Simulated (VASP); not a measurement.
A run of VASP 6.6.1 is set up as follows.

INCAR

```
SYSTEM = ZnS
ALGO = Normal
EDIFF = 1E-6
ENCUT = 520
GGA = PS
ISIF = 2
ISMEAR = 0
LASPH = .TRUE.
LCHARG = .FALSE.
LREAL = .FALSE.
LWAVE = .FALSE.
NBANDS = 26
NELM = 100
PREC = Accurate
SIGMA = 0.05
```

KPOINTS

```
k-points
0
G
  9 9 6
  0 0 0
```

POSCAR

```
ZnS
1.0
    3.7814465092      0.0000000000      0.0000000000
   -1.8907232546      3.2748287400      0.0000000000
    0.0000000000      0.0000000000      6.2087146531
Zn S
2 2
Direct
    0.3072851003      0.6666666667      0.0054424479
    0.6927148997      0.3333333333      0.5054424479
    0.3551181208      0.6666666667      0.3795575521
    0.6448818792      0.3333333333      0.8795575521
```

Potentials or basis: VASP PAW PBE potentials, release 64 (Zn, S).

Launch:

```bash
$ cat potpaw_PBE.64/Zn/POTCAR potpaw_PBE.64/S/POTCAR > POTCAR
$ mpirun -np 1 vasp_std > vasp.out
```

Task: What does it give for the band gap on the k mesh?

Result: 2.12 eV.

Task: Predict the largest force.

Result: 0.117 eV/Å.

Forces in eV/Å, atoms in the order of the input:
```
Zn   0.113  0.005  0.027
Zn  -0.113 -0.005  0.027
S   -0.047  0.004 -0.027
S    0.047 -0.004 -0.027
```

Caveat: the cell differs from its parent crystal (atoms displaced along a vibrational mode); the PAW data sets were made with another functional, which shifts forces and pressure a little.

Timing: the PBEsol single point behind this (4 atoms in its input) took 7.7 min of wall time on one MPI rank of Intel Xeon 8259CL. The host was shared, so the time is rough.
